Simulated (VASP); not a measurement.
# Bi4O (R-3m) in VASP: a series of runs

Bi4O is run at these levels: PBE; tasks: single point, relaxation of cell and atoms.

Everything below comes from runs of VASP 6.6.1. Logs are shortened: lines on timing, memory, paths and dates and some standing lists are left out, and cuts for length are marked.

## (1) The cell of the first run

Symmetry: R-3m, No. 166, trigonal system. Conventional cell: a = 7.098 Å, b = 7.098 Å, c = 9.037 Å, α = 90.00°, β = 90.00°, γ = 120.00°. Bi (site symmetry 2/m) has 2 O at 2.54 Å within 3.4 Å. Within 4.7 Å of Bi (site symmetry -3m) lie 12 Bi at 3.55 to 3.64 Å and 8 O at 4.37 to 4.52 Å. O (site symmetry -3m) has 6 Bi at 2.54 Å within 3.4 Å.

The cell was generated, and may not be a known phase.

## (2) Single point, PBE

Input file INCAR:

```
SYSTEM = Bi4O
ALGO = Fast ; EDIFF = 1E-6
ENCUT = 520 ; GGA = PE
ISIF = 2 ; ISMEAR = 0
LASPH = .True. ; LCHARG = .False.
LREAL = .False. ; LWAVE = .False.
NBANDS = 41 ; NELM = 100
PREC = Accurate ; SIGMA = 0.1
```

Input file KPOINTS:

```
k-points
0
Gamma
  6 6 6
  0 0 0
```

Input file POSCAR:

```
Bi4O
1.0
    3.5490145246      2.0490244912      3.0122592121
   -3.5490145246      2.0490244912      3.0122592121
    0.0000000000     -4.0980489823      3.0122592121
Bi O
4 1
Direct
    0.5000000000      0.5000000000      0.0000000000
    0.0000000000      0.5000000000      0.5000000000
    0.5000000000      0.0000000000      0.5000000000
    0.0000000000      0.0000000000      0.0000000000
    0.5000000000      0.5000000000      0.5000000000
```

Potentials or basis: VASP PAW PBE potentials, release 64 (Bi_d, O).

Run with:

```sh
$ cat potpaw_PBE.64/Bi_d/POTCAR potpaw_PBE.64/O/POTCAR > POTCAR
$ mpirun -np 1 vasp_std > vasp.out
```

OUTCAR:

```text
SYSTEM = Bi4O
   EDIFF = 1E-6
   ENCUT = 520
   GGA = PE
   ISIF = 2
   ISMEAR = 0
   LASPH = .True.
   LREAL = .False.
   NELM = 100
   PREC = Accurate

 ion  position               nearest neighbor table
   1  0.500  0.500  0.000-   5 2.54   5 2.54   4 3.55   4 3.55   3 3.55   3 3.55   2 3.55   2 3.55
                             3 3.64   2 3.64   3 3.64   2 3.64   4 3.64   4 3.64
   2  0.000  0.500  0.500-   5 2.54   5 2.54   3 3.55   3 3.55   4 3.55   1 3.55   4 3.55   1 3.55
                             4 3.64   1 3.64   4 3.64   1 3.64   3 3.64   3 3.64
   3  0.500  0.000  0.500-   5 2.54   5 2.54   2 3.55   2 3.55   1 3.55   4 3.55   1 3.55   4 3.55
                             1 3.64   1 3.64   4 3.64   4 3.64   2 3.64   2 3.64
   4  0.000  0.000  0.000-   1 3.55   1 3.55   2 3.55   2 3.55   3 3.55   3 3.55   2 3.64   2 3.64
                             3 3.64   3 3.64   1 3.64   1 3.64
   5  0.500  0.500  0.500-   1 2.54   1 2.54   3 2.54   2 2.54   3 2.54   2 2.54

  LATTYP: Found a trigonal (rhomboedric) cell.
 ALAT       =     5.0860309695
 COS(alpha) =     0.0261601357

  Lattice vectors:

 A1 = (   3.5490145246,   2.0490244912,   3.0122592121)
 A2 = (  -3.5490145246,   2.0490244912,   3.0122592121)
 A3 = (   0.0000000000,  -4.0980489823,   3.0122592121)

Analysis of symmetry for initial positions (statically):
=====================================================================
 Subroutine PRICEL returns:
 Original cell was already a primitive cell.

 Routine SETGRP: Setting up the symmetry group for a
 trigonal (rhombohedral) supercell.

 Subroutine GETGRP returns: Found 12 space group operations
 (whereof 12 operations were pure point group operations)
 out of a pool of 12 trial point group operations.

The static configuration has the point symmetry D_3d.

Analysis of symmetry for dynamics (positions and initial velocities):
=====================================================================
 Subroutine PRICEL returns:
 Original cell was already a primitive cell.

 Routine SETGRP: Setting up the symmetry group for a
 trigonal (rhombohedral) supercell.

 Subroutine GETGRP returns: Found 12 space group operations
 (whereof 12 operations were pure point group operations)
 out of a pool of 12 trial point group operations.

The dynamic configuration has the point symmetry D_3d.

 Subroutine INISYM returns: Found 12 space group operations
 (whereof 12 operations are pure point group operations),
 and found     1 'primitive' translations

----------------------------------------------------------------------------------------

                                     Primitive cell

  volume of cell :     131.4312

  direct lattice vectors                    reciprocal lattice vectors
     3.549014525  2.049024491  3.012259212     0.140884180  0.081339519  0.110658914
    -3.549014525  2.049024491  3.012259212    -0.140884180  0.081339519  0.110658914
     0.000000000 -4.098048982  3.012259212     0.000000000 -0.162679038  0.110658914

  length of vectors
     5.086030969  5.086030969  5.086030969     0.196748227  0.196748227  0.196748227

  position of ions in fractional coordinates (direct lattice)
     0.500000000  0.500000000  0.000000000
     0.000000000  0.500000000  0.500000000
     0.500000000  0.000000000  0.500000000
     0.000000000  0.000000000  0.000000000
     0.500000000  0.500000000  0.500000000

  ion indices of the primitive-cell ions
   primitive index   ion index
                 1           1
                 2           2
                 3           3
                 4           4
                 5           5

----------------------------------------------------------------------------------------

 KPOINTS: k-points

Automatic generation of k-mesh.
 Grid dimensions read from file:
 generate k-points for:    6    6    6

 Generating k-lattice:

  Cartesian coordinates                     Fractional coordinates (reciprocal lattice)
     0.023480697  0.013556587  0.018443152     0.166666667  0.000000000  0.000000000
    -0.023480697  0.013556587  0.018443152     0.000000000  0.166666667  0.000000000
     0.000000000 -0.027113173  0.018443152    -0.000000000 -0.000000000  0.166666667

  Length of vectors
     0.032791371  0.032791371  0.032791371

  Shift w.r.t. Gamma in fractional coordinates (k-lattice)
     0.000000000  0.000000000  0.000000000

 Subroutine IBZKPT returns following result:
 ===========================================

 Found     32 irreducible k-points:

 Following reciprocal coordinates:
            Coordinates               Weight
  0.000000  0.000000  0.000000      1.000000
  0.166667 -0.000000 -0.000000      6.000000
  0.333333  0.000000 -0.000000      6.000000
  0.500000 -0.000000 -0.000000      3.000000
  0.166667  0.166667 -0.000000      6.000000
  0.333333  0.166667  0.000000     12.000000
[... 16 lines left out ...]
  0.500000  0.500000  0.166667      6.000000
 -0.333333  0.500000  0.166667     12.000000
 [... further k-points ...]
   k-points           NKPTS =     32   k-points in BZ     NKDIM =     32   number of bands    NBANDS=     41
   number of dos      NEDOS =    301   number of ions     NIONS =      5
   total plane-waves  NPLWV =  64000
   dimension x,y,z NGX =    40 NGY =   40 NGZ =   40
   dimension x,y,z NGXF=    80 NGYF=   80 NGZF=   80
   ions per type =               4   1
   NGX,Y,Z   is equivalent  to a cutoff of  13.07, 13.07, 13.07 a.u.
   NGXF,Y,Z  is equivalent  to a cutoff of  26.15, 26.15, 26.15 a.u.
 SYSTEM =  Bi4O
   PREC   = accura    normal or accurate (medium, high low for compatibility)
   ISTART =      0    job   : 0-new  1-cont  2-samecut
   ICHARG =      2    charge: 1-file 2-atom 10-const
   ISPIN  =      1    spin polarized calculation?
   LNONCOLLINEAR =      F non collinear calculations
   LSORBIT =      F    spin-orbit coupling
   LASPH  =      T    aspherical Exc in radial PAW
   ENCUT  =  520.0 eV  38.22 Ry    6.18 a.u.   9.46  9.46  9.46*2*pi/ulx,y,z
   NELM   =    100;   NELMIN=  2; NELMDL= -5     # of ELM steps
   EDIFF  = 0.1E-05   stopping-criterion for ELM
   LREAL  =      F    real-space projection
   EDIFFG = 0.1E-04   stopping-criterion for IOM
   NSW    =      0    number of steps for IOM
   IBRION =     -1    ionic relax: 0-MD 1-quasi-New 2-CG
   NFREE  =      0    steps in history (QN), initial steepest desc. (CG)
   ISIF   =      2    stress and relaxation
   ISYM   =      2    0-nonsym 1-usesym 2-fastsym
   POTIM  = 0.5000    time-step for ionic-motion
   TEBEG  =    0.0;   TEEND  =   0.0 temperature during run
   PSTRESS=    0.0 pullay stress
   NELECT =      66.0000    total number of electrons
   NUPDOWN=      -1.0000    fix difference up-down
   EMIN   =  10.00;   EMAX   =-10.00  energy-range for DOS
   EFERMI =   0.00;   METHOD = LEGACY
   ISMEAR =     0;   SIGMA  =   0.10  broadening in eV -4-tet -1-fermi 0-gaus
   EFERMI_NEDOS =   21; number of points for ismear=-14 and -15
   IALGO  =     68    algorithm
   IMIX   =      4    mixing-type and parameters
     AMIX     =   0.40;   BMIX     =  1.00
     AMIX_MAG =   1.60;   BMIX_MAG =  1.00
  volume/ion in A,a.u.               =      26.29       177.39
  Fermi-wavevector in a.u.,A,eV,Ry     =   1.301238  2.458983 23.037651  1.693220
  Thomas-Fermi vector in A             =   2.432384
   LORBIT       =      0    0 simple, 1 ext, 2 COOP (PROOUT), +10 PAW based schemes
   GGA     = PE    functional components
   LHFCALC =     F    Hartree Fock is set to
   AEXX    =    0.0000 exact exchange contribution
   IVDW    =     0    specifies the selected vdW correction
   LEPSILON=     F    determine dielectric tensor
   LRPA    =     F    only Hartree local field effects (RPA)
 non-spin polarized calculation
 RMM-DIIS sequential band-by-band and
 Gauss-broadening in eV      SIGMA  =   0.10
  energy-cutoff  :      520.00
  volume of cell :      131.43
 maximum number of plane-waves:      3559
 NGX is ok and might be reduce to    40

 number of electron      66.0000018 magnetization

 Free energy of the ion-electron system (eV)
  ---------------------------------------------------
  ext. energy  EPLUGINS =         0.00000000
  ---------------------------------------------------
  free energy    TOTEN  =       -21.00179024 eV

  energy without entropy =      -20.98072678  energy(sigma->0) =      -20.99125851

 E-fermi :   7.8205     XC(G=0): -10.3761

 val. band max:        7.8163642338   @ k =   0.5000   0.3333   0.0000
 cond. band min:       7.8313690982   @ k =  -0.3333   0.1667   0.0000
 fundamental gap:      0.0150048643
 Fermi energy:         7.8204617378

 k-point     1 :       0.0000    0.0000    0.0000
  band No.  band energies     occupation
      1     -15.5656      2.00000
      2     -15.4330      2.00000
      3     -15.4330      2.00000
      4     -15.4273      2.00000
      5     -15.3647      2.00000
      6     -15.3647      2.00000
[... 33 lines left out ...]
     40      12.8732      0.00000
     41      12.9057      0.00000

 k-point     2 :       0.1667   -0.0000   -0.0000
  band No.  band energies     occupation
      1     -15.5478      2.00000
      2     -15.4285      2.00000
      3     -15.4208      2.00000
      4     -15.4166      2.00000
      5     -15.3646      2.00000
      6     -15.3579      2.00000
[... 33 lines left out ...]
     40      12.6505      0.00000
     41      12.9298      0.00000

 k-point     3 :       0.3333    0.0000   -0.0000
  band No.  band energies     occupation
      1     -15.5068      2.00000
      2     -15.4208      2.00000
      3     -15.3875      2.00000
      4     -15.3843      2.00000
      5     -15.3699      2.00000
      6     -15.3547      2.00000
[... 33 lines left out ...]
     40      12.3747      0.00000
     41      13.2896      0.00000

 k-point     4 :       0.5000   -0.0000   -0.0000
  band No.  band energies     occupation
      1     -15.4812      2.00000
      2     -15.4162      2.00000
      3     -15.3767      2.00000
      4     -15.3600      2.00000
      5     -15.3480      2.00000
      6     -15.3390      2.00000
[... 825 lines left out ...]
     40      11.8544      0.00000
     41      13.3657      0.00000

 k-point    23 :       0.5000    0.5000    0.1667
  band No.  band energies     occupation
      1     -15.4084      2.00000
      2     -15.3871      2.00000
      3     -15.3767      2.00000
      4     -15.3614      2.00000
      5     -15.3544      2.00000
      6     -15.3495      2.00000
[... 33 lines left out ...]
     40      11.1764      0.00000
     41      15.3708      0.00000

 k-point    24 :      -0.3333    0.5000    0.1667
  band No.  band energies     occupation
      1     -15.4257      2.00000
      2     -15.3798      2.00000
      3     -15.3748      2.00000
      4     -15.3638      2.00000
      5     -15.3507      2.00000
      6     -15.3487      2.00000
[... 33 lines left out ...]
     40      11.1382      0.00000
     41      14.8023      0.00000

 [... further k-points ...]
[... 5 lines left out ...]
  --------------------------------------------------------------------------------------
  -------------------------------------------------------------------------------------
  Total       -0.0158224     -0.0158224     -0.0373512      0.0000000     -0.0000000     -0.0000000
  in kB       -0.1928791     -0.1928791     -0.4553201      0.0000000     -0.0000000     -0.0000000
  external PRESSURE =      -0.2803594 kB  Pullay stress =       0.0000000 kB

 VOLUME and BASIS-vectors are now :
 -----------------------------------------------------------------------------
  energy-cutoff  :      520.00
  volume of cell :      131.43
      direct lattice vectors                 reciprocal lattice vectors
     3.549014525  2.049024491  3.012259212     0.140884180  0.081339519  0.110658914
    -3.549014525  2.049024491  3.012259212    -0.140884180  0.081339519  0.110658914
     0.000000000 -4.098048982  3.012259212     0.000000000 -0.162679038  0.110658914

 POSITION                                       TOTAL-FORCE (eV/Angst)
 -----------------------------------------------------------------------------------
      0.00000      2.04902      3.01226        -0.000000     -0.000000     -0.000000
     -1.77451     -1.02451      3.01226        -0.000000      0.000000     -0.000000
      1.77451     -1.02451      3.01226         0.000000     -0.000000      0.000000
      0.00000      0.00000      0.00000         0.000000     -0.000000      0.000000
      0.00000      0.00000      4.51839         0.000000      0.000000      0.000000
 -----------------------------------------------------------------------------------
    total drift:                               -0.000000      0.000000     -0.000000

  FREE ENERGIE OF THE ION-ELECTRON SYSTEM (eV)
  ---------------------------------------------------
  free  energy   TOTEN  =       -21.0017902375 eV

  energy  without entropy=      -20.9807267805  energy(sigma->0) =      -20.99125851
```

Run time: 3 min. Hardware: 1 thread of Oxide Virtual Turin-like, shared host; peak memory 0.28 GiB.

What came out:

```yaml
Free_energy: -21.0018 eV
Pressure: 0.0 GPa
Band_gap_on_the_k_mesh: zero (bands 33 and 34 overlap by 3.69 eV)
```

Levels at points of the mesh, in eV from the Fermi level:
| k point | band 30 | band 31 | band 32 | band 33 | band 34 | band 35 | band 36 | band 37 |
| --- | --- | --- | --- | --- | --- | --- | --- | --- |
| (0.00, 0.00, 0.00) | -2.64 | -2.61 | 0.18 | 0.18 | 0.53 | 2.15 | 2.71 | 2.71 |
| (0.50, 0.00, 0.00) | -2.56 | -1.08 | -0.78 | -0.53 | -0.41 | -0.11 | 0.81 | 1.58 |
| (0.50, 0.50, 0.00) | -2.66 | -2.57 | -1.20 | -1.08 | -1.06 | -0.60 | 2.54 | 2.82 |
| (0.50, 0.50, 0.50) | -2.79 | -2.79 | -2.10 | 2.63 | 2.63 | 2.81 | 2.95 | 2.95 |

Caveat: spin-orbit coupling is left out, which moves the levels of the heavy elements.

(Continued in part 2 of 2.)
